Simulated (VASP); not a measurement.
# AlPH in VASP: further runs

Runs on AlPH. Level: PBE+D3(BJ). Tasks: single point.

Program: VASP 6.6.1. These are calculated values, not measurements. Logs are shortened: lines on timing, memory, paths and dates and some standing lists are left out, and cuts for length are marked.

## 1. The cell of the first run

The cell holds a slab with vacuum, 3 atoms: a = 3.926 Å, b = 3.926 Å, c = 17.009 Å, α = 90.00°, β = 90.00°, γ = 120.00°.

## 2. Single point, PBE+D3(BJ), collinear spin

File INCAR:

```
PREC = Accurate
ENCUT = 400
EDIFF = 1E-6
ISMEAR = 0
SIGMA = 0.05
LREAL = False
LASPH = True
NELM = 200
ALGO = Normal
ISIF = 2
LWAVE = False
LCHARG = False
ISPIN = 2
MAGMOM = 0 0 1
LORBIT = 11
LDIPOL = True
IDIPOL = 3
DIPOL = 0.5 0.5 0.239
GGA = PE
IVDW = 12
NBANDS = 16
GGA_COMPAT = False
NELMDL = -8
```

File KPOINTS:

```
regular mesh
0
Gamma
  9 9 1
```

File POSCAR:

```
AlPH
1.0
    3.9263056458      0.0000000000      0.0000000000
   -1.9631528229      3.4002804323      0.0000000000
    0.0000000000      0.0000000000     17.0087508995
Al P H
1 1 1
Direct
    0.3333333333      0.6666666667      0.2356875542
    0.6666666667      0.3333333333      0.2351730602
    1.0000000000      0.0000000000      0.2468582746
```

Potentials or basis: VASP PAW PBE potentials, release 64 (Al, P, H).

The run is started by

```
$ cat potpaw_PBE.64/Al/POTCAR potpaw_PBE.64/P/POTCAR potpaw_PBE.64/H/POTCAR > POTCAR
$ mpirun -np 1 vasp_std > vasp.out
```

OUTCAR:

```text
PREC = Accurate
   ENCUT = 400
   EDIFF = 1E-6
   ISMEAR = 0
   LREAL = False
   LASPH = True
   NELM = 200
   ISIF = 2
   ISPIN = 2
   LORBIT = 11
   GGA = PE
   IVDW = 12
   NELMDL = -8
 IVDW          = 12

 ion  position               nearest neighbor table
   1  0.333  0.667  0.236-   2 2.27   2 2.27   2 2.27
   2  0.667  0.333  0.235-   1 2.27   1 2.27   1 2.27
   3  0.000  0.000  0.247-

  LATTYP: Found a hexagonal cell.
 ALAT       =     3.9263056458
 C/A-ratio  =     4.3319986863

  Lattice vectors:

 A1 = (   3.9263056458,   0.0000000000,   0.0000000000)
 A2 = (  -1.9631528229,   3.4002804323,   0.0000000000)
 A3 = (   0.0000000000,   0.0000000000,  17.0087508995)

Analysis of symmetry for initial positions (statically):
=====================================================================
 Subroutine PRICEL returns:
 Original cell was already a primitive cell.

 Routine SETGRP: Setting up the symmetry group for a
 hexagonal supercell.

 Subroutine GETGRP returns: Found  6 space group operations
 (whereof  6 operations were pure point group operations)
 out of a pool of 24 trial point group operations.

The static configuration has the point symmetry C_3v.

Analysis of symmetry for dynamics (positions and initial velocities):
=====================================================================
 Subroutine PRICEL returns:
 Original cell was already a primitive cell.

 Routine SETGRP: Setting up the symmetry group for a
 hexagonal supercell.

 Subroutine GETGRP returns: Found  6 space group operations
 (whereof  6 operations were pure point group operations)
 out of a pool of 24 trial point group operations.

The dynamic configuration has the point symmetry C_3v.

Analysis of structural, dynamic, and magnetic symmetry:
=====================================================================
 Subroutine PRICEL returns:
 Original cell was already a primitive cell.

 Routine SETGRP: Setting up the symmetry group for a
 hexagonal supercell.

 Subroutine GETGRP returns: Found  6 space group operations
 (whereof  6 operations were pure point group operations)
 out of a pool of 24 trial point group operations.

The overall configuration has the point symmetry C_3v.

 Subroutine INISYM returns: Found  6 space group operations
 (whereof  6 operations are pure point group operations),
 and found     1 'primitive' translations

----------------------------------------------------------------------------------------

                                     Primitive cell

  volume of cell :     227.0760

  direct lattice vectors                    reciprocal lattice vectors
     3.926305646  0.000000000  0.000000000     0.254692347  0.147046695  0.000000000
    -1.963152823  3.400280432  0.000000000     0.000000000  0.294093390  0.000000000
     0.000000000  0.000000000 17.008750900     0.000000000  0.000000000  0.058793265

  length of vectors
     3.926305646  3.926305646 17.008750900     0.294093390  0.294093390  0.058793265

  position of ions in fractional coordinates (direct lattice)
     0.333333333  0.666666667  0.235687554
     0.666666667  0.333333333  0.235173060
     0.000000000  0.000000000  0.246858275

  ion indices of the primitive-cell ions
   primitive index   ion index
                 1           1
                 2           2
                 3           3

----------------------------------------------------------------------------------------

 KPOINTS: regular mesh

Automatic generation of k-mesh.
 Grid dimensions read from file:
 generate k-points for:    9    9    1

 Generating k-lattice:

  Cartesian coordinates                     Fractional coordinates (reciprocal lattice)
     0.028299150  0.016338522  0.000000000     0.111111111 -0.000000000  0.000000000
     0.000000000  0.032677043  0.000000000     0.000000000  0.111111111  0.000000000
     0.000000000  0.000000000  0.058793265     0.000000000  0.000000000  1.000000000

  Length of vectors
     0.032677043  0.032677043  0.058793265

  Shift w.r.t. Gamma in fractional coordinates (k-lattice)
     0.000000000  0.000000000  0.000000000

[... 20 lines left out ...]
   number of dos      NEDOS =    301   number of ions     NIONS =      3
   total plane-waves  NPLWV =  87808
   dimension x,y,z NGX =    28 NGY =   28 NGZ =  112
   dimension x,y,z NGXF=    56 NGYF=   56 NGZF=  224
   ions per type =               1   1   1
   NGX,Y,Z   is equivalent  to a cutoff of  11.86, 11.86, 10.95 a.u.
   NGXF,Y,Z  is equivalent  to a cutoff of  23.71, 23.71, 21.89 a.u.
 SYSTEM =  unknown system
   PREC   = accura    normal or accurate (medium, high low for compatibility)
   ISTART =      0    job   : 0-new  1-cont  2-samecut
   ICHARG =      2    charge: 1-file 2-atom 10-const
   ISPIN  =      2    spin polarized calculation?
   LNONCOLLINEAR =      F non collinear calculations
   LSORBIT =      F    spin-orbit coupling
   LASPH  =      T    aspherical Exc in radial PAW
   ENCUT  =  400.0 eV  29.40 Ry    5.42 a.u.   6.40  6.40 27.74*2*pi/ulx,y,z
   NELM   =    200;   NELMIN=  2; NELMDL= -8     # of ELM steps
   EDIFF  = 0.1E-05   stopping-criterion for ELM
   LREAL  =      F    real-space projection
   EDIFFG = 0.1E-04   stopping-criterion for IOM
   NSW    =      0    number of steps for IOM
   IBRION =     -1    ionic relax: 0-MD 1-quasi-New 2-CG
   NFREE  =      0    steps in history (QN), initial steepest desc. (CG)
   ISIF   =      2    stress and relaxation
   ISYM   =      2    0-nonsym 1-usesym 2-fastsym
   POTIM  = 0.5000    time-step for ionic-motion
   TEBEG  =    0.0;   TEEND  =   0.0 temperature during run
   PSTRESS=    0.0 pullay stress
   NELECT =       9.0000    total number of electrons
   NUPDOWN=      -1.0000    fix difference up-down
   EMIN   =  10.00;   EMAX   =-10.00  energy-range for DOS
   EFERMI =   0.00;   METHOD = LEGACY
   ISMEAR =     0;   SIGMA  =   0.05  broadening in eV -4-tet -1-fermi 0-gaus
   EFERMI_NEDOS =   21; number of points for ismear=-14 and -15
   IALGO  =     38    algorithm
   IMIX   =      4    mixing-type and parameters
     AMIX     =   0.40;   BMIX     =  1.00
     AMIX_MAG =   1.60;   BMIX_MAG =  1.00
  volume/ion in A,a.u.               =      75.69       510.79
  Fermi-wavevector in a.u.,A,eV,Ry     =   0.558168  1.054785  4.238922  0.311552
  Thomas-Fermi vector in A             =   1.593076
   LORBIT       =     11    0 simple, 1 ext, 2 COOP (PROOUT), +10 PAW based schemes
   GGA     = PE    functional components
   LHFCALC =     F    Hartree Fock is set to
   AEXX    =    0.0000 exact exchange contribution
   IVDW    =    12    specifies the selected vdW correction
   LEPSILON=     F    determine dielectric tensor
   LRPA    =     F    only Hartree local field effects (RPA)
 spin polarized calculation
 Gauss-broadening in eV      SIGMA  =   0.05
  energy-cutoff  :      400.00
  volume of cell :      227.08
 maximum number of plane-waves:      4155
 NGX is ok and might be reduce to    28
   NGX = 13   NGY = 13   NGZ = 55

 dipolmoment           0.000000      0.000000      0.000000 electrons x Angstroem

 number of electron       8.9999999 magnetization       0.5062156

 dipolmoment           0.000000      0.000000     -0.002982 electrons x Angstroem

 Free energy of the ion-electron system (eV)
  ---------------------------------------------------
  ext. energy  EPLUGINS =         0.00000000
  ---------------------------------------------------
  free energy    TOTEN  =       -10.75256443 eV

  energy without entropy =      -10.75190400  energy(sigma->0) =      -10.75223422

 E-fermi :  -2.9346     XC(G=0):  -2.5105

 val. band max:       -3.0519228784   @ k =   0.2222   0.0000   0.0000
 cond. band min:      -2.9004386005   @ k =   0.4444   0.1111   0.0000
 fundamental gap:      0.1514842778
 Fermi energy:        -2.9345752058

 spin component 1

 k-point     1 :       0.0000    0.0000    0.0000
  band No.  band energies     occupation
      1     -14.8840      1.00000
      2      -5.7107      1.00000
      3      -4.7272      1.00000
      4      -4.7272      1.00000
      5      -3.8047      1.00000
      6      -0.3034      0.00000
[... 204 lines left out ...]
      2      -9.4917      1.00000
      3      -8.8769      1.00000
      4      -3.6597      1.00000
      5      -1.3931      0.00000
      6      -0.9140      0.00000
[... 8 lines left out ...]
     15       6.2998      0.00000
     16       6.3834      0.00000
 Fermi energy:        -2.9345752058

 spin component 2

 k-point     1 :       0.0000    0.0000    0.0000
  band No.  band energies     occupation
      1     -14.6495      1.00000
      2      -5.5788      1.00000
      3      -4.5286      1.00000
      4      -4.5286      1.00000
      5      -3.0580      0.99976
      6      -0.0878      0.00000
[... 205 lines left out ...]
      3      -8.6795      1.00000
      4      -3.5768      1.00000
      5      -0.7941      0.00000
      6      -0.7582      0.00000
[... 8 lines left out ...]
     15       6.3082      0.00000
     16       6.3237      0.00000

------------------------ aborting loop because EDIFF is reached ----------------------------------------

 vacuum level on the upper side and lower side of the slab       (xc-potential included)        -0.070        -0.041

 Edisp (eV)   -0.34028

 E8    (eV) :    -0.1388

  FORCE on cell =-STRESS in cart. coord.  units (eV):
  Direction    XX          YY          ZZ          XY          YZ          ZX
  --------------------------------------------------------------------------------------
  -------------------------------------------------------------------------------------
  Total       1.47664     1.47664    -0.05994    -0.00000     0.00000     0.00000
  in kB      10.41874    10.41874    -0.42293    -0.00000     0.00000     0.00000
  external pressure =        6.80 kB  Pullay stress =        0.00 kB

 VOLUME and BASIS-vectors are now :
 -----------------------------------------------------------------------------
  energy-cutoff  :      400.00
  volume of cell :      227.08
      direct lattice vectors                 reciprocal lattice vectors
     3.926305646  0.000000000  0.000000000     0.254692347  0.147046695  0.000000000
    -1.963152823  3.400280432  0.000000000     0.000000000  0.294093390  0.000000000
     0.000000000  0.000000000 17.008750900     0.000000000  0.000000000  0.058793265

 POSITION                                       TOTAL-FORCE (eV/Angst)
 -----------------------------------------------------------------------------------
     -0.00000      2.26685      4.00875        -0.000000      0.000000      0.013424
      1.96315      1.13343      4.00000         0.000000     -0.000000      0.023653
      0.00000      0.00000      4.19875        -0.000000     -0.000000     -0.037076
 -----------------------------------------------------------------------------------
    total drift:                                0.000000      0.000000      0.000367

  FREE ENERGIE OF THE ION-ELECTRON SYSTEM (eV)
  ---------------------------------------------------
  free  energy   TOTEN  =       -11.0928422158 eV

  energy  without entropy=      -11.0921817858  energy(sigma->0) =      -11.09251200

 vacuum level on the upper side and lower side of the slab         1.835         1.875

 total charge

# of ion       s       p       d       tot
------------------------------------------
    1        0.441   0.354   0.000   0.795
    2        1.052   1.499   0.000   2.552
    3        0.434   0.010   0.000   0.444
--------------------------------------------------
tot          1.927   1.863   0.000   3.791

 magnetization (x)

# of ion       s       p       d       tot
------------------------------------------
    1        0.022   0.025   0.000   0.047
    2        0.021   0.052   0.000   0.073
    3        0.118   0.001   0.000   0.119
--------------------------------------------------
tot          0.161   0.078   0.000   0.239
```

It took 1.7 min on 1 thread of Intel Xeon (Emerald Rapids), shared host; peak memory 0.37 GiB.

What came out:

```yaml
Free_energy: -11.0928 eV
Largest_force: 0.037 eV/Å
Net_moment: 0.51 μB per cell
Site_moments: Al +0.05; P +0.07; H +0.12 μB
Valence_electrons_inside_the_program's_atomic_spheres: Al 0.80; P 2.55; H 0.44
Dispersion_energy_per_atom: -0.113 eV
```

Forces on the atoms (eV/Å):
```
Al   0.000  0.000  0.013
P    0.000  0.000  0.024
H    0.000  0.000 -0.037
```

Caveat: a moment this small can come from the mesh or the smearing.

## 3. Single point, PBE+D3(BJ), collinear spin

File INCAR:

```
SYSTEM = AlPH
ALGO = Normal
DIPOL = 0.5 0.5 0.300
EDIFF = 1E-6
ENCUT = 400
GGA = PE
GGA_COMPAT = .FALSE.
IDIPOL = 3
ISIF = 2
ISMEAR = 0
ISPIN = 2
IVDW = 12
LASPH = .TRUE.
LCHARG = .FALSE.
LDIPOL = .TRUE.
LORBIT = 11
LREAL = .FALSE.
LWAVE = .FALSE.
MAGMOM = 0 0 1
NBANDS = 16
NELM = 200
NELMDL = -8
PREC = Accurate
SIGMA = 0.05
```

File KPOINTS:

```
k-points
0
G
  9 9 1
  0 0 0
```

POSCAR: that of step 2 with these lines changed.

```diff
@@ -10,2 +10,2 @@
     0.6666666667      0.3333333333      0.2351730602
-    1.0000000000      0.0000000000      0.2468582746
+    0.6666666667      0.3333333333      0.4279415310
```

Potentials or basis: VASP PAW PBE potentials, release 64 (Al, P, H).

The run is started by

```
$ cat potpaw_PBE.64/Al/POTCAR potpaw_PBE.64/P/POTCAR potpaw_PBE.64/H/POTCAR > POTCAR
$ mpirun -np 1 vasp_std > vasp.out
```

Run time: 2.7 min. Hardware: 1 thread of Intel Xeon (Emerald Rapids), shared host; peak memory 0.37 GiB.

It converged, with:

```yaml
Free_energy: -10.7383 eV
Largest_force: 0.026 eV/Å
Band_gap_on_the_k_mesh: 2.00 eV (least direct gap 2.53 eV)
Net_moment: 1.00 μB per cell
Site_moments: Al +0.00; P +0.01; H +0.38 μB
Valence_electrons_inside_the_program's_atomic_spheres: Al 0.79; P 2.60; H 0.38
Dispersion_energy_per_atom: -0.097 eV
```

Forces in eV/Å, atoms in the order of the input:
```
Al   0.000  0.000  0.026
P    0.000  0.000 -0.006
H    0.000  0.000 -0.019
```

Levels at points of the mesh, in eV from the valence-band top:
Spin up:
```tsv
k point	band 1	band 2	band 3	band 4	band 5	band 6	band 7	band 8	band 9	band 10
(0.00, 0.00, 0.00)	-10.74	-2.80	-1.61	-1.06	-1.06	2.35	4.46	4.46	4.56	5.11
```
Spin down:
```
           k point  band 1  band 2  band 3  band 4  band 5  band 6  band 7  band 8  band 9
(0.00, 0.00, 0.00)  -10.73   -2.07   -1.05   -1.05    2.00    2.80    4.46    4.46    4.68
```

## 4. Single point, PBE+D3(BJ), collinear spin

File INCAR:

```
SYSTEM = AlPH
PREC = Accurate
ENCUT = 400
EDIFF = 1E-6
ISMEAR = 0
SIGMA = 0.05
LREAL = .False.
LASPH = .True.
NELM = 200
ALGO = Normal
ISIF = 2
LWAVE = .False.
LCHARG = .True.
ISPIN = 2
MAGMOM = 0 0 1
LORBIT = 11
LDIPOL = .True.
IDIPOL = 3
DIPOL = 0.5 0.5 0.259
GGA = PE
IVDW = 12
LELF = .True.
LVHAR = .True.
LVACPOTAV = .True.
NBANDS = 16
GGA_COMPAT = .False.
NELMDL = -8
```

File KPOINTS:

```
regular mesh
0
Gamma
  9 9 1
  0 0 0
```

POSCAR: that of step 3 with these lines changed.

```diff
@@ -10,2 +10,2 @@
     0.6666666667      0.3333333333      0.2351730602
-    0.6666666667      0.3333333333      0.4279415310
+    1.0000000000      0.0000000000      0.3050636070
```

The run is started by

```
$ cat potpaw_PBE.64/Al/POTCAR potpaw_PBE.64/P/POTCAR potpaw_PBE.64/H/POTCAR > POTCAR
$ mpirun -np 1 vasp_std > vasp.out
```

Run time: 2.9 min. Hardware: 1 thread of Intel Xeon 8481C, shared host; peak memory 0.36 GiB.

It converged, with:

| Item | Value |
| --- | --- |
| Free energy | -10.9807 eV |
| Largest force | 0.333 eV/Å |
| Net moment | 0.70 μB per cell |
| Site moments | Al +0.03; P +0.11; H +0.18 μB |
| Valence electrons inside the program's atomic spheres | Al 0.79; P 2.57; H 0.42 |
| Dispersion energy per atom | -0.117 eV |

Forces on the atoms (eV/Å):
```
Al   0.000  0.000  0.333
P    0.000  0.000 -0.143
H    0.000  0.000 -0.190
```

Levels at points of the mesh, in eV from the Fermi level:
Spin up:
```tsv
k point	band 3	band 4	band 5	band 6	band 7	band 8
(0.00, 0.00, 0.00)	-1.89	-1.89	-0.22	2.93	3.49	3.49
```
Spin down:
| k point | band 1 | band 2 | band 3 | band 4 | band 5 | band 6 | band 7 | band 8 | band 9 |
| --- | --- | --- | --- | --- | --- | --- | --- | --- | --- |
| (0.00, 0.00, 0.00) | -11.56 | -3.46 | -1.72 | -1.72 | 0.55 | 3.39 | 3.60 | 3.60 | 3.85 |

Caveat: a moment this small can come from the mesh or the smearing.

## 5. Single point, PBE+D3(BJ), collinear spin

File INCAR:

```
PREC = Accurate ; ENCUT = 400
EDIFF = 1E-6 ; ISMEAR = 0
SIGMA = 0.05 ; LREAL = F
LASPH = T ; NELM = 200
ALGO = Normal ; ISIF = 2
LWAVE = F ; LCHARG = F
ISPIN = 2 ; MAGMOM = 0 0 1
LORBIT = 11 ; LDIPOL = T
IDIPOL = 3 ; DIPOL = 0.5 0.5 0.286
GGA = PE ; IVDW = 12
NBANDS = 16 ; GGA_COMPAT = F
NELMDL = -8
```

File KPOINTS:

```
Automatic mesh
0
Gamma
  9 9 1
```

POSCAR: that of step 4 with these lines changed.

```diff
@@ -10,2 +10,2 @@
     0.6666666667      0.3333333333      0.2351730602
-    1.0000000000      0.0000000000      0.3050636070
+    1.0000000000      0.0000000000      0.3867862454
```

The run is started by

```
$ cat potpaw_PBE.64/Al/POTCAR potpaw_PBE.64/P/POTCAR potpaw_PBE.64/H/POTCAR > POTCAR
$ mpirun -np 1 vasp_std > vasp.out
```

Wall time 6.7 min (1 thread of Intel Xeon 8481C, shared host); peak memory 0.37 GiB.

Results (log left out):

```
Free energy                                           : -10.7899 eV
Largest force                                         : 0.089 eV/Å
Band gap on the k mesh                                : 1.76 eV (least direct gap 2.42 eV)
Net moment                                            : 1.00 μB per cell
Site moments                                          : Al +0.00; P +0.03; H +0.37 μB
Valence electrons inside the program's atomic spheres : Al 0.79; P 2.60; H 0.38
Dispersion energy per atom                            : -0.105 eV
```

Forces in eV/Å, atoms in the order of the input:
```
Al   0.000  0.000  0.089
P    0.000  0.000 -0.016
H    0.000  0.000 -0.074
```

Levels at points of the mesh, in eV from the valence-band top:
Spin up:
| k point | band 2 | band 3 | band 4 | band 5 | band 6 | band 7 | band 8 | band 9 |
| --- | --- | --- | --- | --- | --- | --- | --- | --- |
| (0.00, 0.00, 0.00) | -3.10 | -1.11 | -0.96 | -0.96 | 2.59 | 4.55 | 4.55 | 4.71 |
Spin down:
```tsv
k point	band 2	band 3	band 4	band 5	band 6	band 7
(0.00, 0.00, 0.00)	-2.05	-0.93	-0.93	1.76	3.09	4.56
```

## 6. The runs side by side

| cell | gap on the mesh (eV) | moment (μB) | largest force (eV/Å) |
| --- | --- | --- | --- |
| as given, atomic positions A | none | 0.51 | 0.04 |
| as given, atomic positions B | 2.00 | 1.00 | 0.03 |
| as given, atomic positions C | none | 0.70 | 0.33 |
| as given, atomic positions D | 1.76 | 1.00 | 0.09 |

Alike in all rows: task single point; level PBE+D3(BJ); potentials or basis VASP PAW PBE potentials, release 64 (Al, P, H); spin collinear; k mesh 9 × 9 × 1; cutoff (eV) 400; smearing gaussian 0.05 eV.

Caveats: a moment this small can come from the mesh or the smearing (at least some runs).

Total energies depend on the potentials used, so only differences within one code and one set of settings carry meaning.

The gap in the log of VASP goes by the Fermi energy; the results here count the filled bands.